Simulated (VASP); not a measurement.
# Li (I4/mmm) in VASP: notebook, part 2 of 2

VASP 6.6.1.

## Step 4: Single point, r2SCAN (strain +0.0525 x Voigt [0, 0, 1, 0, 0, 0])

POSCAR reads:

```
Li
1.0
    0.0000000000      2.2020000000      2.3176050000
    2.2020000000      0.0000000000      2.3176050000
    2.2020000000      2.2020000000      0.0000000000
Li
1
Direct
    0.0000000000      0.0000000000      0.0000000000
```

INCAR.step1 reads:

```
SYSTEM = Li
PREC = Accurate
ENCUT = 830
ISMEAR = 0
SIGMA = 0.15
LREAL = .FALSE.
LASPH = .TRUE.
NELM = 120
NBANDS = 8
GGA = PE
ALGO = Normal
EDIFF = 1E-5
LWAVE = .TRUE.
LCHARG = .FALSE.
GGA_COMPAT = .FALSE.
```

INCAR.step2 reads:

```
SYSTEM = Li
PREC = Accurate
ENCUT = 830
EDIFF = 1E-6
ISMEAR = 0
SIGMA = 0.15
LREAL = .FALSE.
LASPH = .TRUE.
NELM = 120
ALGO = Normal
ISIF = 2
LWAVE = .FALSE.
LCHARG = .TRUE.
METAGGA = R2SCAN
LMIXTAU = .TRUE.
LELF = .TRUE.
LVHAR = .TRUE.
NBANDS = 8
ISTART = 1
GGA_COMPAT = .FALSE.
```

KPOINTS reads:

```
regular mesh
0
G
  18 18 18
  0 0 0
```

Potentials or basis: VASP PAW PBE potentials, release 64 (Li_sv).

Run with:

```console
$ cat potpaw_PBE.64/Li_sv/POTCAR > POTCAR
$ cp INCAR.step1 INCAR
$ mpirun -np 1 vasp_std > vasp.out
$ cp INCAR.step2 INCAR
$ mpirun -np 1 vasp_std > vasp.out
```

OUTCAR:

```text
SYSTEM = Li
   PREC = Accurate
   ENCUT = 830
   EDIFF = 1E-6
   ISMEAR = 0
   LREAL = .FALSE.
   LASPH = .TRUE.
   NELM = 120
   ISIF = 2
   METAGGA = R2SCAN
   ISTART = 1

 ion  position               nearest neighbor table
   1  0.000  0.000  0.000-

  LATTYP: Found a body centered tetragonal cell.
 ALAT       =     3.1140982643
 C/A-ratio  =     1.4884597744

  Lattice vectors:

 A1 = (  -2.2020000000,   0.0000000000,   2.3176050000)
 A2 = (   2.2020000000,   0.0000000000,   2.3176050000)
 A3 = (   0.0000000000,   2.2020000000,  -2.3176050000)

Analysis of symmetry for initial positions (statically):
=====================================================================
 Subroutine PRICEL returns:
 Original cell was already a primitive cell.

 Routine SETGRP: Setting up the symmetry group for a
 body centered tetragonal supercell.

 Subroutine GETGRP returns: Found 16 space group operations
 (whereof 16 operations were pure point group operations)
 out of a pool of 16 trial point group operations.

The static configuration has the point symmetry D_4h.

Analysis of symmetry for dynamics (positions and initial velocities):
=====================================================================
 Subroutine PRICEL returns:
 Original cell was already a primitive cell.

 Routine SETGRP: Setting up the symmetry group for a
 body centered tetragonal supercell.

 Subroutine GETGRP returns: Found 16 space group operations
 (whereof 16 operations were pure point group operations)
 out of a pool of 16 trial point group operations.

The dynamic configuration has the point symmetry D_4h.

 Subroutine INISYM returns: Found 16 space group operations
 (whereof 16 operations are pure point group operations),
 and found     1 'primitive' translations

----------------------------------------------------------------------------------------

                                     Primitive cell
[... 105 lines left out ...]
   EFERMI_NEDOS =   21; number of points for ismear=-14 and -15
   IALGO  =     38    algorithm
   IMIX   =      4    mixing-type and parameters
     AMIX     =   0.40;   BMIX     =  1.00
     AMIX_MAG =   1.60;   BMIX_MAG =  1.00
  volume/ion in A,a.u.               =      22.48       151.67
  Fermi-wavevector in a.u.,A,eV,Ry     =   0.836657  1.581052  9.524000  0.699994
  Thomas-Fermi vector in A             =   1.950417
   LORBIT       =      0    0 simple, 1 ext, 2 COOP (PROOUT), +10 PAW based schemes
   METAGGA = R2SCAN    functional components
   LHFCALC =     F    Hartree Fock is set to
   AEXX    =    0.0000 exact exchange contribution
   IVDW    =     0    specifies the selected vdW correction
   LEPSILON=     F    determine dielectric tensor
   LRPA    =     F    only Hartree local field effects (RPA)
 non-spin polarized calculation
 Gauss-broadening in eV      SIGMA  =   0.15
  energy-cutoff  :      830.00
  volume of cell :       22.48
 maximum number of plane-waves:      1255
   NGX = 15   NGY = 15   NGZ = 15

 number of electron       3.0000002 magnetization

 Free energy of the ion-electron system (eV)
  ---------------------------------------------------
  ext. energy  EPLUGINS =         0.00000000
  ---------------------------------------------------
  free energy    TOTEN  =        -2.38438383 eV

  energy without entropy =       -2.37979795  energy(sigma->0) =       -2.38209089

 E-fermi :   0.3844     XC(G=0):  -7.1815

 val. band max:        0.3822389221   @ k =   0.4444   0.0000   0.2778
 cond. band min:       0.4039549517   @ k =   0.5000  -0.0000   0.0000
 fundamental gap:      0.0217160296
 Fermi energy:         0.3843728641

 k-point     1 :       0.0000    0.0000    0.0000
  band No.  band energies     occupation
      1     -47.9526      2.00000
      2      -3.3231      2.00000
      3      15.2821      0.00000
      4      15.2821      0.00000
      5      15.3282      0.00000
      6      18.4173      0.00000
      7      18.6272      0.00000
      8      18.6272      0.00000
[... 243 lines left out ...]
 k-point    24 :      -0.2222    0.0556    0.0000
  band No.  band energies     occupation
      1     -47.9462      2.00000
      2      -2.1717      2.00000
      3       8.7071      0.00000
      4      12.5689      0.00000
      5      14.9026      0.00000
      6      18.2932      0.00000
      7      19.2800      0.00000
      8      19.9207      0.00000

 [... further k-points ...]
[... 5 lines left out ...]
  --------------------------------------------------------------------------------------
  -------------------------------------------------------------------------------------
  Total       -0.1120170     -0.1120170     -0.1660663      0.0000000     -0.0000000      0.0000000
  in kB       -7.9852854     -7.9852854    -11.8382614      0.0000000     -0.0000000      0.0000000
  external PRESSURE =      -9.2696107 kB  Pullay stress =       0.0000000 kB

 VOLUME and BASIS-vectors are now :
 -----------------------------------------------------------------------------
  energy-cutoff  :      830.00
  volume of cell :       22.48
      direct lattice vectors                 reciprocal lattice vectors
     0.000000000  2.202000000  2.317605000    -0.227066303  0.227066303  0.215739956
     2.202000000  0.000000000  2.317605000     0.227066303 -0.227066303  0.215739956
     2.202000000  2.202000000  0.000000000     0.227066303  0.227066303 -0.215739956

 POSITION                                       TOTAL-FORCE (eV/Angst)
 -----------------------------------------------------------------------------------
      0.00000      0.00000      0.00000        -0.000000     -0.000000      0.000000
 -----------------------------------------------------------------------------------
    total drift:                               -0.000000     -0.000000     -0.000000

  FREE ENERGIE OF THE ION-ELECTRON SYSTEM (eV)
  ---------------------------------------------------
  free  energy   TOTEN  =        -2.3843838336 eV

  energy  without entropy=       -2.3797979506  energy(sigma->0) =       -2.38209089
```

OSZICAR.step1:

```text
N       E                     dE             d eps       ncg     rms          rms(c)
DAV:   1     0.489393548011E+00    0.48939E+00   -0.90949E+02  7680   0.342E+02
DAV:   2    -0.184007662279E+01   -0.23295E+01   -0.22525E+01 10928   0.404E+01
DAV:   3    -0.190089048241E+01   -0.60814E-01   -0.60766E-01  9128   0.507E+00
DAV:   4    -0.190198438042E+01   -0.10939E-02   -0.10939E-02 11768   0.593E-01
DAV:   5    -0.190198682383E+01   -0.24434E-05   -0.24434E-05  9664   0.246E-02    0.308E-01
DAV:   6    -0.190079711366E+01    0.11897E-02   -0.25023E-04 12984   0.681E-02    0.175E-01
DAV:   7    -0.190017652287E+01    0.62059E-03   -0.57268E-04 12080   0.104E-01    0.243E-02
DAV:   8    -0.190017458911E+01    0.19338E-05   -0.90394E-06  9112   0.260E-02
   1 F= -.19001746E+01 E0= -.18976638E+01  d E =-.502166E-02
```

It took 19 min on 1 thread of Oxide Virtual Turin-like, shared host; peak memory 0.23 GiB.

Results:

| Quantity | Value |
| --- | --- |
| Free energy | -2.3844 eV |
| Pressure | -0.9 GPa |
| Band gap on the k mesh | zero (an odd number of electrons rules out a gap without spin polarisation) |

Stress tensor (GPa, compression positive):
```
-0.80  0.00  0.00
 0.00 -0.80  0.00
 0.00  0.00 -1.18
```

Caveat: the cell differs from its parent crystal (strain +0.0525 x Voigt [0, 0, 1, 0, 0, 0]); the PAW data sets were made with another functional, which shifts forces and pressure a little.

## Step 5: Single point, r2SCAN (strain +0.0600 x Voigt [0, 0, 1, 0, 0, 0])

POSCAR reads:

```
Li
1.0
    0.0000000000      2.2020000000      2.3341200000
    2.2020000000      0.0000000000      2.3341200000
    2.2020000000      2.2020000000      0.0000000000
Li
1
Direct
    0.0000000000      0.0000000000      0.0000000000
```

INCAR.step1 reads:

```
PREC = Accurate
ENCUT = 830
ISMEAR = 0
SIGMA = 0.15
LREAL = F
LASPH = T
NELM = 120
NBANDS = 8
GGA = PE
ALGO = Normal
EDIFF = 1E-5
LWAVE = T
LCHARG = F
GGA_COMPAT = F
```

INCAR.step2 reads:

```
PREC = Accurate
ENCUT = 830
EDIFF = 1E-6
ISMEAR = 0
SIGMA = 0.15
LREAL = F
LASPH = T
NELM = 120
ALGO = Normal
ISIF = 2
LWAVE = F
LCHARG = T
METAGGA = R2SCAN
LMIXTAU = T
LELF = T
LVHAR = T
NBANDS = 8
ISTART = 1
GGA_COMPAT = F
```

KPOINTS reads:

```
regular mesh
0
Gamma
  18 18 18
```

Potentials or basis: VASP PAW PBE potentials, release 64 (Li_sv).

Run with:

```console
$ cat potpaw_PBE.64/Li_sv/POTCAR > POTCAR
$ cp INCAR.step1 INCAR
$ mpirun -np 1 vasp_std > vasp.out
$ cp INCAR.step2 INCAR
$ mpirun -np 1 vasp_std > vasp.out
```

OUTCAR:

```text
PREC = Accurate
   ENCUT = 830
   EDIFF = 1E-6
   ISMEAR = 0
   LREAL = F
   LASPH = T
   NELM = 120
   ISIF = 2
   METAGGA = R2SCAN
   ISTART = 1

 ion  position               nearest neighbor table
   1  0.000  0.000  0.000-

  LATTYP: Found a body centered tetragonal cell.
 ALAT       =     3.1140982643
 C/A-ratio  =     1.4990663761

  Lattice vectors:

 A1 = (  -2.2020000000,   0.0000000000,   2.3341200000)
 A2 = (   2.2020000000,   0.0000000000,   2.3341200000)
[... 434 lines left out ...]
 k-point    24 :      -0.2222    0.0556    0.0000
  band No.  band energies     occupation
      1     -47.9789      2.00000
      2      -2.1785      2.00000
      3       8.6449      0.00000
      4      12.4495      0.00000
      5      14.8521      0.00000
      6      18.1939      0.00000
      7      19.2624      0.00000
      8      19.7970      0.00000

 [... further k-points ...]
[... 5 lines left out ...]
  --------------------------------------------------------------------------------------
  -------------------------------------------------------------------------------------
  Total       -0.1205159     -0.1205159     -0.1807770      0.0000000     -0.0000000      0.0000000
  in kB       -8.5303545     -8.5303545    -12.7957551      0.0000000     -0.0000000      0.0000000
  external PRESSURE =      -9.9521547 kB  Pullay stress =       0.0000000 kB

 VOLUME and BASIS-vectors are now :
 -----------------------------------------------------------------------------
  energy-cutoff  :      830.00
  volume of cell :       22.64
      direct lattice vectors                 reciprocal lattice vectors
     0.000000000  2.202000000  2.334120000    -0.227066303  0.227066303  0.214213494
     2.202000000  0.000000000  2.334120000     0.227066303 -0.227066303  0.214213494
     2.202000000  2.202000000  0.000000000     0.227066303  0.227066303 -0.214213494

 POSITION                                       TOTAL-FORCE (eV/Angst)
 -----------------------------------------------------------------------------------
      0.00000      0.00000      0.00000        -0.000000      0.000000      0.000000
 -----------------------------------------------------------------------------------
    total drift:                               -0.000000     -0.000000     -0.000000

  FREE ENERGIE OF THE ION-ELECTRON SYSTEM (eV)
  ---------------------------------------------------
  free  energy   TOTEN  =        -2.3832155336 eV

  energy  without entropy=       -2.3785413131  energy(sigma->0) =       -2.38087842
```

Run time: 16 min. Hardware: 1 thread of Oxide Virtual Turin-like, shared host; peak memory 0.23 GiB.

What came out:

```yaml
Free_energy: -2.3832 eV
Pressure: -1.0 GPa
Band_gap_on_the_k_mesh: zero (an odd number of electrons rules out a gap without spin polarisation)
```

Stress tensor (GPa, compression positive):
```
-0.85  0.00  0.00
 0.00 -0.85  0.00
 0.00  0.00 -1.28
```

Caveat: the cell differs from its parent crystal (strain +0.0600 x Voigt [0, 0, 1, 0, 0, 0]); the PAW data sets were made with another functional, which shifts forces and pressure a little.

## Step 6: Overview

| cell | gap on the mesh (eV) | pressure (GPa) |
| --- | --- | --- |
| a = 3.161, b = 3.161, c = 3.114 Å, angles 60.5, 60.5, 59.0°, 1 atom | none | -0.6 |
| a = 3.185, b = 3.185, c = 3.114 Å, angles 60.7, 60.7, 58.5°, 1 atom | none | -0.8 |
| a = 3.197, b = 3.197, c = 3.114 Å, angles 60.9, 60.9, 58.3°, 1 atom | none | -0.9 |
| a = 3.209, b = 3.209, c = 3.114 Å, angles 61.0, 61.0, 58.1°, 1 atom | none | -1.0 |

Alike in all rows: task single point; level r2SCAN; potentials or basis VASP PAW PBE potentials, release 64 (Li_sv); no spin polarisation; k mesh 18 × 18 × 18; cutoff (eV) 830; smearing gaussian 0.15 eV.

Caveats: the PAW data sets were made with another functional, which shifts forces and pressure a little.

Absolute energies hang on the potentials; compare differences alone.

The gap in the log of VASP goes by the Fermi energy; the results here count the filled bands.